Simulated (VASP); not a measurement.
# Al (R-3m) in VASP: notebook

Runs on Al. Level: r2SCAN. Tasks: single point.

Program: VASP 6.6.1. These are calculated values, not measurements. Logs are shortened: lines on timing, memory, paths and dates and some standing lists are left out, and cuts for length are marked.

**1. The cell of the first run**

Symmetry: R-3m, No. 166, trigonal system. Conventional cell: a = 4.463 Å, b = 4.463 Å, c = 2.802 Å, α = 90.00°, β = 90.00°, γ = 120.00°. Within 3.6 Å of Al (site symmetry -3m) lie 14 Al at 2.74 to 3.18 Å.

**2. Single point, r2SCAN**

POSCAR reads:

```
Al
1.0
   -1.5646983785      1.5912186900      1.5912186900
    1.5912186900     -1.5646983785      1.5912186900
    1.5912186900      1.5912186900     -1.5646983785
Al
1
Direct
    0.0000000000      0.0000000000      0.0000000000
```

INCAR.step1 reads:

```
ALGO     = Normal         # electronic algorithm
EDIFF    = 1E-5           # SCF threshold, eV
ENCUT    = 550            # plane-wave cutoff, eV
GGA      = PE             # functional
GGA_COMPAT= False        
ISMEAR   = -1             # smearing method
LASPH    = True           # aspherical terms in the spheres
LCHARG   = False          # write CHGCAR
LREAL    = False          # projectors in reciprocal space
LWAVE    = True           # write WAVECAR
NBANDS   = 8              # bands
NELM     = 120            # most SCF steps
PREC     = Accurate       # precision mode
SIGMA    = 0.1            # smearing width, eV
```

INCAR.step2 reads:

```
ALGO     = Normal         # electronic algorithm
EDIFF    = 1E-6           # SCF threshold, eV
ENCUT    = 550            # plane-wave cutoff, eV
GGA_COMPAT= False        
ISIF     = 2              # what is computed and relaxed
ISMEAR   = -1             # smearing method
ISTART   = 1            
LASPH    = True           # aspherical terms in the spheres
LCHARG   = False          # write CHGCAR
LMIXTAU  = True         
LREAL    = False          # projectors in reciprocal space
LWAVE    = False          # write WAVECAR
METAGGA  = R2SCAN         # meta-GGA
NBANDS   = 8              # bands
NELM     = 120            # most SCF steps
PREC     = Accurate       # precision mode
SIGMA    = 0.1            # smearing width, eV
```

KPOINTS reads:

```
k-points
0
Gamma
  15 15 15
```

Potentials or basis: VASP PAW PBE potentials, release 64 (Al).

Run with:

```sh
> cat potpaw_PBE.64/Al/POTCAR > POTCAR
> cp INCAR.step1 INCAR
> mpirun -np 1 vasp_std > vasp.out
> cp INCAR.step2 INCAR
> mpirun -np 1 vasp_std > vasp.out
```

OUTCAR:

```text
EDIFF = 1E-6
   ENCUT = 550
   ISIF = 2
   ISMEAR = -1
   ISTART = 1
   LASPH = True
   LREAL = False
   METAGGA = R2SCAN
   NELM = 120
   PREC = Accurate

 ion  position               nearest neighbor table
   1  0.000  0.000  0.000-

  LATTYP: Found a trigonal (rhomboedric) cell.
 ALAT       =     2.7408456459
 COS(alpha) =    -0.3258121899

  Lattice vectors:

 A1 = (  -1.5646983785,   1.5912186900,   1.5912186900)
 A2 = (   1.5912186900,  -1.5646983785,   1.5912186900)
 A3 = (   1.5912186900,   1.5912186900,  -1.5646983785)

Analysis of symmetry for initial positions (statically):
=====================================================================
 Subroutine PRICEL returns:
 Original cell was already a primitive cell.

 Routine SETGRP: Setting up the symmetry group for a
 trigonal (rhombohedral) supercell.

 Subroutine GETGRP returns: Found 12 space group operations
 (whereof 12 operations were pure point group operations)
 out of a pool of 12 trial point group operations.

The static configuration has the point symmetry D_3d.

Analysis of symmetry for dynamics (positions and initial velocities):
=====================================================================
 Subroutine PRICEL returns:
 Original cell was already a primitive cell.

 Routine SETGRP: Setting up the symmetry group for a
 trigonal (rhombohedral) supercell.

 Subroutine GETGRP returns: Found 12 space group operations
 (whereof 12 operations were pure point group operations)
 out of a pool of 12 trial point group operations.

The dynamic configuration has the point symmetry D_3d.

 Subroutine INISYM returns: Found 12 space group operations
 (whereof 12 operations are pure point group operations),
 and found     1 'primitive' translations

----------------------------------------------------------------------------------------

                                     Primitive cell

  volume of cell :      16.1124

  direct lattice vectors                    reciprocal lattice vectors
    -1.564698378  1.591218690  1.591218690    -0.005194510  0.311670597  0.311670597
     1.591218690 -1.564698378  1.591218690     0.311670597 -0.005194510  0.311670597
     1.591218690  1.591218690 -1.564698378     0.311670597  0.311670597 -0.005194510

  length of vectors
     2.740845646  2.740845646  2.740845646     0.440799393  0.440799393  0.440799393

  position of ions in fractional coordinates (direct lattice)
     0.000000000  0.000000000  0.000000000

  ion indices of the primitive-cell ions
   primitive index   ion index
                 1           1

----------------------------------------------------------------------------------------

 KPOINTS: k-points

Automatic generation of k-mesh.
 Grid dimensions read from file:
 generate k-points for:   15   15   15

 Generating k-lattice:

  Cartesian coordinates                     Fractional coordinates (reciprocal lattice)
    -0.000346301  0.020778040  0.020778040     0.066666667  0.000000000  0.000000000
     0.020778040 -0.000346301  0.020778040     0.000000000  0.066666667  0.000000000
     0.020778040  0.020778040 -0.000346301    -0.000000000 -0.000000000  0.066666667

  Length of vectors
     0.029386626  0.029386626  0.029386626

  Shift w.r.t. Gamma in fractional coordinates (k-lattice)
     0.000000000  0.000000000  0.000000000

 Subroutine IBZKPT returns following result:
 ===========================================

 Found    344 irreducible k-points:

 Following reciprocal coordinates:
            Coordinates               Weight
  0.000000  0.000000  0.000000      1.000000
  0.066667 -0.000000 -0.000000      6.000000
  0.133333 -0.000000 -0.000000      6.000000
  0.200000 -0.000000 -0.000000      6.000000
  0.266667 -0.000000 -0.000000      6.000000
  0.333333 -0.000000 -0.000000      6.000000
[... 16 lines left out ...]
  0.133333  0.133333 -0.000000      6.000000
  0.200000  0.133333 -0.000000     12.000000
 [... further k-points ...]
   k-points           NKPTS =    344   k-points in BZ     NKDIM =    344   number of bands    NBANDS=      8
   number of dos      NEDOS =    301   number of ions     NIONS =      1
   total plane-waves  NPLWV =  13824
   dimension x,y,z NGX =    24 NGY =   24 NGZ =   24
   dimension x,y,z NGXF=    48 NGYF=   48 NGZF=   48
   ions per type =               1
   NGX,Y,Z   is equivalent  to a cutoff of  14.56, 14.56, 14.56 a.u.
   NGXF,Y,Z  is equivalent  to a cutoff of  29.11, 29.11, 29.11 a.u.
 SYSTEM =  unknown system
   PREC   = accura    normal or accurate (medium, high low for compatibility)
   ISTART =      1    job   : 0-new  1-cont  2-samecut
   ICHARG =      0    charge: 1-file 2-atom 10-const
   ISPIN  =      1    spin polarized calculation?
   LNONCOLLINEAR =      F non collinear calculations
   LSORBIT =      F    spin-orbit coupling
   LASPH  =      T    aspherical Exc in radial PAW
   ENCUT  =  550.0 eV  40.42 Ry    6.36 a.u.   5.24  5.24  5.24*2*pi/ulx,y,z
   NELM   =    120;   NELMIN=  2; NELMDL=  0     # of ELM steps
   EDIFF  = 0.1E-05   stopping-criterion for ELM
   LREAL  =      F    real-space projection
   EDIFFG = 0.1E-04   stopping-criterion for IOM
   NSW    =      0    number of steps for IOM
   IBRION =     -1    ionic relax: 0-MD 1-quasi-New 2-CG
   NFREE  =      0    steps in history (QN), initial steepest desc. (CG)
   ISIF   =      2    stress and relaxation
   ISYM   =      2    0-nonsym 1-usesym 2-fastsym
   POTIM  = 0.5000    time-step for ionic-motion
   TEBEG  =    0.0;   TEEND  =   0.0 temperature during run
   PSTRESS=    0.0 pullay stress
   NELECT =       3.0000    total number of electrons
   NUPDOWN=      -1.0000    fix difference up-down
   EMIN   =  10.00;   EMAX   =-10.00  energy-range for DOS
   EFERMI =   0.00;   METHOD = LEGACY
   ISMEAR =    -1;   SIGMA  =   0.10  broadening in eV -4-tet -1-fermi 0-gaus
   EFERMI_NEDOS =   21; number of points for ismear=-14 and -15
   IALGO  =     38    algorithm
   IMIX   =      4    mixing-type and parameters
     AMIX     =   0.40;   BMIX     =  1.00
     AMIX_MAG =   1.60;   BMIX_MAG =  1.00
  volume/ion in A,a.u.               =      16.11       108.73
  Fermi-wavevector in a.u.,A,eV,Ry     =   0.934822  1.766557 11.890013  0.873891
  Thomas-Fermi vector in A             =   2.061666
   LORBIT       =      0    0 simple, 1 ext, 2 COOP (PROOUT), +10 PAW based schemes
   METAGGA = R2SCAN    functional components
   LHFCALC =     F    Hartree Fock is set to
   AEXX    =    0.0000 exact exchange contribution
   IVDW    =     0    specifies the selected vdW correction
   LEPSILON=     F    determine dielectric tensor
   LRPA    =     F    only Hartree local field effects (RPA)
 non-spin polarized calculation
  energy-cutoff  :      550.00
  volume of cell :       16.11
 maximum number of plane-waves:       484
 NGX is ok and might be reduce to    24

 number of electron       3.0000000 magnetization

 Free energy of the ion-electron system (eV)
  ---------------------------------------------------
  ext. energy  EPLUGINS =         0.00000000
  ---------------------------------------------------
  free energy    TOTEN  =        -6.62987491 eV

  energy without entropy =       -6.61738609  energy(sigma->0) =       -6.62363050

 E-fermi :   8.2811     XC(G=0): -11.0102

 val. band max:        8.2780394895   @ k =   0.4667   0.2667   0.1333
 cond. band min:       8.2851898628   @ k =  -0.3333  -0.4000   0.1333
 fundamental gap:      0.0071503733
 Fermi energy:         8.2811284608

 k-point     1 :       0.0000    0.0000    0.0000
  band No.  band energies     occupation
      1      -3.7479      2.00000
      2      22.2864      0.00000
      3      22.2864      0.00000
      4      22.7178      0.00000
      5      24.1192      0.00000
      6      24.7238      0.00000
      7      24.7238      0.00000
      8      25.8027      0.00000

 k-point     2 :       0.0667   -0.0000   -0.0000
  band No.  band energies     occupation
      1      -3.6119      2.00000
      2      20.6204      0.00000
      3      21.7441      0.00000
      4      21.7795      0.00000
      5      23.9490      0.00000
      6      24.8084      0.00000
      7      25.0389      0.00000
      8      25.6932      0.00000

 k-point     3 :       0.1333   -0.0000   -0.0000
  band No.  band energies     occupation
      1      -3.2047      2.00000
      2      17.7340      0.00000
      3      20.6030      0.00000
      4      20.6560      0.00000
      5      22.7193      0.00000
      6      23.8930      0.00000
      7      25.9284      0.00000
      8      26.6435      0.00000

 k-point     4 :       0.2000   -0.0000   -0.0000
  band No.  band energies     occupation
      1      -2.5287      2.00000
      2      14.7858      0.00000
      3      19.5471      0.00000
      4      19.5767      0.00000
      5      21.5828      0.00000
      6      23.0235      0.00000
      7      26.8700      0.00000
      8      27.2179      0.00000

 k-point     5 :       0.2667   -0.0000   -0.0000
  band No.  band energies     occupation
      1      -1.5876      2.00000
      2      11.9736      0.00000
      3      18.5930      0.00000
      4      18.7474      0.00000
      5      20.6446      0.00000
      6      22.2540      0.00000
      7      27.9503      0.00000
      8      27.9531      0.00000

 k-point     6 :       0.3333   -0.0000   -0.0000
  band No.  band energies     occupation
      1      -0.3869      2.00000
      2       9.3534      0.00004
      3      17.8530      0.00000
      4      18.1245      0.00000
      5      19.9325      0.00000
      6      21.6284      0.00000
      7      28.8439      0.00000
      8      29.2129      0.00000

 k-point     7 :       0.4000   -0.0000   -0.0000
  band No.  band energies     occupation
      1       1.0645      2.00000
      2       6.9507      2.00000
      3      17.3512      0.00000
      4      17.7097      0.00000
      5      19.4556      0.00000
      6      21.1880      0.00000
      7      29.8427      0.00000
      8      30.6122      0.00000
[... 133 lines left out ...]
 k-point    20 :      -0.2000    0.0667   -0.0000
  band No.  band energies     occupation
      1      -2.7853      2.00000
      2      16.2856      0.00000
      3      18.5810      0.00000
      4      20.3359      0.00000
      5      22.5178      0.00000
      6      23.9639      0.00000
      7      25.5740      0.00000
      8      27.0780      0.00000

 k-point    21 :      -0.1333    0.0667    0.0000
  band No.  band energies     occupation
      1      -3.3313      2.00000
      2      19.2219      0.00000
      3      19.8367      0.00000
      4      21.3903      0.00000
      5      23.4784      0.00000
      6      24.0999      0.00000
      7      25.2624      0.00000
      8      25.8841      0.00000

 k-point    22 :      -0.0667    0.0667    0.0000
  band No.  band energies     occupation
      1      -3.6074      2.00000
      2      21.1143      0.00000
      3      21.4678      0.00000
      4      21.9813      0.00000
      5      23.7884      0.00000
      6      24.5508      0.00000
      7      25.0468      0.00000
      8      25.4978      0.00000

 k-point    23 :       0.1333    0.1333   -0.0000
  band No.  band energies     occupation
      1      -2.1424      2.00000
      2      14.8658      0.00000
      3      15.6260      0.00000
      4      19.0168      0.00000
      5      23.3413      0.00000
      6      23.8392      0.00000
      7      27.3719      0.00000
      8      27.4015      0.00000

 k-point    24 :       0.2000    0.1333   -0.0000
  band No.  band energies     occupation
      1      -1.2126      2.00000
      2      12.3592      0.00000
      3      14.4265      0.00000
      4      18.1957      0.00000
      5      22.6645      0.00000
      6      24.2817      0.00000
      7      26.9106      0.00000
      8      29.4072      0.00000

 [... further k-points ...]

------------------------ aborting loop because EDIFF is reached ----------------------------------------

  FORCE on cell =-STRESS in cart. coord.  units (eV):
  Direction    XX          YY          ZZ          XY          YZ          ZX
  --------------------------------------------------------------------------------------
  -------------------------------------------------------------------------------------
  Total        0.0271707      0.0271707      0.0271707     -0.0873858     -0.0873858     -0.0873858
  in kB        2.7017876      2.7017876      2.7017876     -8.6894397     -8.6894397     -8.6894397
  external PRESSURE =       2.7017876 kB  Pullay stress =       0.0000000 kB

 VOLUME and BASIS-vectors are now :
 -----------------------------------------------------------------------------
  energy-cutoff  :      550.00
  volume of cell :       16.11
      direct lattice vectors                 reciprocal lattice vectors
    -1.564698378  1.591218690  1.591218690    -0.005194510  0.311670597  0.311670597
     1.591218690 -1.564698378  1.591218690     0.311670597 -0.005194510  0.311670597
     1.591218690  1.591218690 -1.564698378     0.311670597  0.311670597 -0.005194510

 POSITION                                       TOTAL-FORCE (eV/Angst)
 -----------------------------------------------------------------------------------
      0.00000      0.00000      0.00000         0.000000      0.000000      0.000000
 -----------------------------------------------------------------------------------
    total drift:                               -0.000000      0.000000      0.000000

  FREE ENERGIE OF THE ION-ELECTRON SYSTEM (eV)
  ---------------------------------------------------
  free  energy   TOTEN  =        -6.6298749091 eV

  energy  without entropy=       -6.6173860894  energy(sigma->0) =       -6.62363050
```

Wall time 1.9 min (1 thread of Intel Xeon (Emerald Rapids), shared host); peak memory 0.16 GiB.

Results:

| Quantity | Value |
| --- | --- |
| Free energy | -6.6299 eV |
| Pressure | 0.3 GPa |
| Band gap on the k mesh | zero (an odd number of electrons rules out a gap without spin polarisation) |

Levels at points of the mesh, in eV from the Fermi level:
```tsv
k point	band 1	band 2	band 3	band 4	band 5
(0.00, 0.00, 0.00)	-12.03	14.01	14.01	14.44	15.84
```

Caveat: the PAW data sets were made with another functional, which shifts forces and pressure a little.

**3. Single point, r2SCAN**

POSCAR reads:

```
Al
1.0
   -1.5381780670      1.5912186900      1.5912186900
    1.5912186900     -1.5381780670      1.5912186900
    1.5912186900      1.5912186900     -1.5381780670
Al
1
Direct
    0.0000000000      0.0000000000      0.0000000000
```

INCAR.step1 reads:

```
SYSTEM = Al
ALGO = Normal
EDIFF = 1E-5
ENCUT = 550
GGA = PE
GGA_COMPAT = .FALSE.
ISMEAR = -1
LASPH = .TRUE.
LCHARG = .FALSE.
LREAL = .FALSE.
LWAVE = .TRUE.
NBANDS = 8
NELM = 120
PREC = Accurate
SIGMA = 0.1
```

INCAR.step2 reads:

```
SYSTEM = Al
ALGO = Normal
EDIFF = 1E-6
ENCUT = 550
GGA_COMPAT = .FALSE.
ISIF = 2
ISMEAR = -1
ISTART = 1
LASPH = .TRUE.
LCHARG = .TRUE.
LELF = .TRUE.
LMIXTAU = .TRUE.
LREAL = .FALSE.
LVHAR = .TRUE.
LWAVE = .FALSE.
METAGGA = R2SCAN
NBANDS = 8
NELM = 120
PREC = Accurate
SIGMA = 0.1
```

KPOINTS reads:

```
k-points
0
G
  15 15 15
  0 0 0
```

Potentials or basis: VASP PAW PBE potentials, release 64 (Al).

Run with:

```sh
> cat potpaw_PBE.64/Al/POTCAR > POTCAR
> cp INCAR.step1 INCAR
> mpirun -np 1 vasp_std > vasp.out
> cp INCAR.step2 INCAR
> mpirun -np 1 vasp_std > vasp.out
```

Run time: 2.1 min. Hardware: 1 thread of Intel Xeon 8481C, shared host; peak memory 0.16 GiB.

Results (log left out):

* Free energy: -6.6234 eV
* Pressure: 0.5 GPa
* Band gap on the k mesh: zero (an odd number of electrons rules out a gap without spin polarisation)

Stress tensor (GPa, compression positive):
```
 0.51 -1.75 -1.75
-1.75  0.51 -1.75
-1.75 -1.75  0.51
```

Levels at points of the mesh, in eV from the Fermi level:
| k point | band 1 | band 2 | band 3 | band 4 |
| --- | --- | --- | --- | --- |
| (0.00, 0.00, 0.00) | -12.02 | 13.76 | 13.76 | 14.70 |

Caveat: the PAW data sets were made with another functional, which shifts forces and pressure a little.
